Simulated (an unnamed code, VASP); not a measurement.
Two plane-wave programs on CaB2

File POSCAR:

```
CaB2
1.0
    3.2264302843      0.0000000000      0.0000000000
   -1.6132151421      2.7941705897      0.0000000000
    0.0000000000      0.0000000000      4.0673920000
Ca B
1 2
Direct
    0.0000000000      0.0000000000      0.0000000000
    0.6666666667      0.3333333333      0.5000000000
    0.3333333333      0.6666666667      0.5000000000
```

File INCAR.step1:

```
PREC = Accurate ; ENCUT = 520
EDIFF = 1E-5 ; ISMEAR = -1
SIGMA = 0.05 ; LREAL = False
LASPH = True ; NELM = 60
ALGO = Normal ; ISIF = 2
LWAVE = True ; LCHARG = False
GGA = PE ; NBANDS = 15
```

Contents of INCAR.step2:

```
PREC = Accurate ; ENCUT = 520
EDIFF = 1E-6 ; ISMEAR = -1
SIGMA = 0.05 ; LREAL = False
LASPH = True ; NELM = 60
ALGO = Normal ; ISIF = 2
LWAVE = False ; LCHARG = False
GGA = PE ; LHFCALC = True
AEXX = 0.5 ; HFSCREEN = 0.2078699
PRECFOCK = Normal ; ISTART = 1
NBANDS = 15
```

The input KPOINTS:

```
Automatic mesh
0
Gamma
  5 5 4
```

Contents of input.yaml:

```yaml
crystal:
  lattice:
    - [3.2264302843, 0.0, 0.0]
    - [-1.6132151421, 2.7941705897, 0.0]
    - [0.0, 0.0, 4.067392]
  atoms:
    - { symbol: Ca, position: [0.0, 0.0, 0.0] }
    - { symbol: B, position: [0.6666666667, 0.3333333333, 0.5] }
    - { symbol: B, position: [0.3333333333, 0.6666666667, 0.5] }
hamiltonian:
  xc:
    exchange: pbe
    correlation: pbe
    exx: { coeff: 0.5, omega: 0.2078699 }
  pseudopotentials: { kind: paw }
kpoints:
  mp_grid: { grid: [5, 5, 4] }
scf:
  occupations: { method: fermi_dirac, width: 0.05 }
output:
  forces: true
  stress: true
  eigenvalues: true
  write_density: true
  write_potential: true
  elf: true
  volumetric_format: npy
```

Alike in both runs: task single point; functional PBE-based screened hybrid with a share of 0.5 of exact exchange and HFSCREEN = 0.2078699; k mesh 5 × 5 × 4; occupations fermi-dirac, width 0.05 eV; no spin polarisation.

|  | VASP | unnamed code |
| --- | --- | --- |
| version | VASP 6.6.1 | unnamed code |
| potentials or method | VASP PAW PBE potentials, release 64 (Ca_sv, B) | unnamed-code PAW |
| plane-wave cutoff (eV) | 520 | 420 |
| valence electrons in the cell | 16 | 16 |

```tsv
	VASP	unnamed code	unnamed code less VASP
gap on the k mesh at the Fermi level (eV)	none	none	-
pressure (GPa)	-0.8	-1.1	-0.32
traceless stress, the component that is largest in VASP (GPa)	-0.08	-0.23	-0.151
```

VASP's potentials were made for PBE, not for PBE-based screened hybrid. A gap of «none» marks a metal or a gap that the smearing closes.

The k mesh is coarse, so the values compare programs but aren't converged.

Cost of the runs:

|  | VASP | unnamed code |
| --- | --- | --- |
| wall time | not given | 7.8 s |
| run on | 1 core | 2 threads |
| processor | AMD EPYC 7R43 (Zen 3) | Arm Neoverse V2 |
| launch command | `mpirun -np 1 vasp_std > vasp.out` | `dft run input.yaml --threads 2 --pin off --max-ram 5632MiB --backend cpu --events-out ev --progress --plain --runs-dir out` |

Each run was timed once on a shared host, so it is rough. A run may also have computed things that aren't shown. The unnamed code was a development build.
